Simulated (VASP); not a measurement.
A run of VASP 6.6.1:

Contents of INCAR:

```
PREC = Accurate
ENCUT = 420
EDIFF = 1E-6
ISMEAR = 1
SIGMA = 0.1
LREAL = Auto
LASPH = T
NELM = 120
ALGO = Normal
ISIF = 2
LWAVE = F
LCHARG = T
GGA = PE
LELF = T
LVHAR = T
NBANDS = 132
GGA_COMPAT = F
```

The input KPOINTS:

```
regular mesh
0
Gamma
  1 1 1
```

Contents of POSCAR:

```
Ti12B24H
1.0
    6.0635047500      0.0000000600      0.0000000000
   -4.5476286400      7.8767236800      0.0000000000
    0.0000000000      0.0000000000      6.4483601500
Ti B H
12 24 1
Direct
   -0.0075982474     -0.0117641552      0.0174242749
    0.0037344827      0.0041879087      0.5049285282
    0.0108405799      0.3471802631      0.0136609926
   -0.0109682522      0.3271447756      0.5081313580
   -0.0051442689      0.6649741965      0.0050212766
   -0.0012054690      0.6674229304      0.5124026765
    0.5055474575      0.0051790530      0.0042832595
    0.4859861447     -0.0068905590      0.5102142131
    0.4889251230      0.3269582729      0.0081409845
    0.5089554119      0.3396633014      0.5063692046
    0.5000065830      0.6678294407      0.0112123080
    0.4954212819      0.6652476567      0.5061452717
    0.1603767567      0.2212384313      0.2505671151
    0.3334765918      0.1103636506      0.2494807924
    0.1652908567      0.2237917771      0.7445233964
    0.3331461526      0.1107852726      0.7505308152
    0.1614550637      0.5555793459      0.2523255467
    0.3350408746      0.4451119682      0.2502012857
    0.1600726652      0.5557316936      0.7513057409
    0.3339140754      0.4447215774      0.7511940846
    0.1606864979      0.8869535449      0.2532980420
    0.3343922406      0.7772562843      0.2528343582
    0.1595832734      0.8870612039      0.7519787802
    0.3324771030      0.7775009292      0.7489347505
    0.6611202641      0.2211237859      0.2497735800
    0.8347816569      0.1115202190      0.2544077815
    0.6579482391      0.2218860317      0.7465333648
    0.8269907084      0.1083221889      0.7376904964
    0.6601100574      0.5551615288      0.2517495863
    0.8338323480      0.4450733696      0.2530229333
    0.6596946427      0.5534859591      0.7495297855
    0.8338243972      0.4446339738      0.7498821231
    0.6605992023      0.8880730421      0.2498923699
    0.8327510431      0.7759940806      0.2515079745
    0.6578146041      0.8855923153      0.7492486287
    0.8332231192      0.7762606889      0.7530398252
   -0.0693782960      0.1456133350     -0.0802472238
```

Potentials or basis: VASP PAW PBE potentials, release 64 (Ti_sv, B, H).

Run with:

```bash
$ cat potpaw_PBE.64/Ti_sv/POTCAR potpaw_PBE.64/B/POTCAR potpaw_PBE.64/H/POTCAR > POTCAR
$ mpirun -np 1 vasp_gam > vasp.out
```

Hardware: 1 thread of Intel(R) Xeon(R) Processor (Emerald Rapids), with other jobs on the host.

Problem. How long does it take, and how much memory?

Solution. Run time: 2.9 min on 1 thread of Intel(R) Xeon(R) Processor (Emerald Rapids), with other jobs on the host, peak memory 0.33 GiB. Counts: scf iterations 19, k points 1.
